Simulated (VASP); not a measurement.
Write the native input for VASP 6.6.1 that does the following.

```yaml
Task: single point
Functional: r2SCAN
Potentials_or_basis: VASP PAW PBE potentials, release 64 (Cd_sv_GW, O)
Cutoff: 770 eV
k_mesh: 8 × 8 × 8
Occupations: gaussian, width 0.05 eV
Spin: no spin polarisation
Dipole_correction: no
Further_INCAR_settings: ALGO = Normal; EDIFF = 1e-06; NBANDS = 20
```

The system is CdO.

```
CELL_PARAMETERS angstrom
0.00000 2.32115 2.32115
2.32115 0.00000 2.32115
2.32115 2.32115 0.00000
ATOMIC_POSITIONS crystal
Cd 0.00000 0.00000 0.00000
O 0.50000 0.50000 0.50000
```

These files were run (other wordings do the same):

POSCAR

```
CdO
1.0
    0.0000000000      2.3211479198      2.3211479198
    2.3211479198      0.0000000000      2.3211479198
    2.3211479198      2.3211479198      0.0000000000
Cd O
1 1
Direct
    0.0000000000      0.0000000000      0.0000000000
    0.5000000000      0.5000000000      0.5000000000
```

INCAR.step1

```
PREC = Accurate
ENCUT = 770
ISMEAR = 0
SIGMA = 0.05
LREAL = False
LASPH = True
NELM = 120
NBANDS = 20
GGA = PE
ALGO = Normal
EDIFF = 1E-5
LWAVE = True
LCHARG = False
GGA_COMPAT = False
```

INCAR.step2

```
PREC = Accurate
ENCUT = 770
EDIFF = 1E-6
ISMEAR = 0
SIGMA = 0.05
LREAL = False
LASPH = True
NELM = 120
ALGO = Normal
ISIF = 2
LWAVE = False
LCHARG = False
METAGGA = R2SCAN
LMIXTAU = True
NBANDS = 20
ISTART = 1
GGA_COMPAT = False
```

KPOINTS

```
Automatic mesh
0
Gamma
  8 8 8
```

Potentials or basis: VASP PAW PBE potentials, release 64 (Cd_sv_GW, O).

Launch:

```sh
$ cat potpaw_PBE.64/Cd_sv_GW/POTCAR potpaw_PBE.64/O/POTCAR > POTCAR
$ cp INCAR.step1 INCAR
$ mpirun -np 1 vasp_std > vasp.out
$ cp INCAR.step2 INCAR
$ mpirun -np 1 vasp_std > vasp.out
```

Results of the run:

| Quantity | Value |
| --- | --- |
| Pressure | 6.3 GPa |
| Band gap on the k mesh | 0.19 eV (least direct gap 1.72 eV) |

Caveat: the cell stands under pressure; semilocal functionals underestimate gaps, and a narrow one can read as zero; the PAW data sets were made with another functional, which shifts forces and pressure a little.

It took 2.1 min on 1 thread of Intel(R) Xeon(R) Platinum 8259CL CPU @ 2.50GHz (Skylake/Cascade Lake) (shared host), peak memory 0.2 GiB.
